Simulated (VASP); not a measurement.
Crystal: SiO2.

```
Si O
1.0
     0.00000    4.71626    7.36278
     2.35958    0.00000    7.36278
     2.35958    4.71626    0.00000
Si O
4 8
Direct
  0.93677 0.93677 0.56323
  0.68677 0.68677 0.31323
  0.31323 0.31323 0.68677
  0.56323 0.56323 0.93677
  0.06344 0.43656 0.06344
  0.43656 0.06344 0.43656
  0.81344 0.18656 0.81344
  0.18656 0.81344 0.18656
  0.12500 0.62500 0.62500
  0.62500 0.62500 0.62500
  0.62500 0.62500 0.12500
  0.62500 0.12500 0.62500
```

- Program: VASP 6.6.1
- Task: relaxation of cell and atoms
- Functional: PBE
- Dispersion: D3(BJ)
- Potentials or basis: VASP PAW PBE potentials, release 64 (Si, O)
- Cutoff: 600 eV
- k mesh: 7 × 7 × 7
- Occupations: fermi-dirac, width 0.05 eV
- Spin: no spin polarisation

At the start: pressure 3.1 GPa; volume 13.66 Å³/atom.

**Question.** How do energy, volume and symmetry change on relaxing?

**Answer.** Over 9 steps the energy falls by 2.8 meV/atom and the volume is 13.82 Å³/atom (+1.2 %); space group Fddd (No. 70, to 0.1 Å) before and after.

The path:
| step | energy change (eV) | largest force (eV/Å) | pressure (GPa) | volume (Å³) |
| --- | --- | --- | --- | --- |
| 1 | 0.0000 | 0.3702 | 3.13 | 163.87 |
| 2 | 0.0276 | 0.3204 | -4.32 | 170.27 |
| 3 | -0.0309 | 0.0709 | -0.16 | 166.52 |
| 4 | -0.0309 | 0.0769 | -0.08 | 166.47 |
| 5 | -0.0319 | 0.0724 | -0.07 | 166.30 |
| 6 | -0.0320 | 0.0924 | -0.06 | 166.24 |
| 7 | -0.0326 | 0.0692 | -0.06 | 166.14 |
| 8 | -0.0333 | 0.0032 | -0.05 | 165.86 |
| 9 | -0.0333 | 0.0071 | -0.05 | 165.84 |

Final structure:
```
Si O
1.0
     0.00000    4.73404    7.39756
     2.36781    0.00000    7.39756
     2.36781    4.73404    0.00000
Si O
4 8
Direct
  0.93700 0.93700 0.56300
  0.68700 0.68700 0.31300
  0.31300 0.31300 0.68700
  0.56300 0.56300 0.93700
  0.06555 0.43445 0.06555
  0.43445 0.06555 0.43445
  0.81555 0.18445 0.81555
  0.18445 0.81555 0.18445
  0.12500 0.62500 0.62500
  0.62500 0.62500 0.62500
  0.62500 0.62500 0.12500
  0.62500 0.12500 0.62500
```

Timing: the PBE+D3(BJ) cell relaxation behind this (12 atoms in its input) took 25 min on 4 MPI ranks of virtual AMD Turin. The command was `mpirun -np 4 vasp_std > vasp.out`. The host was shared, so the time is rough.
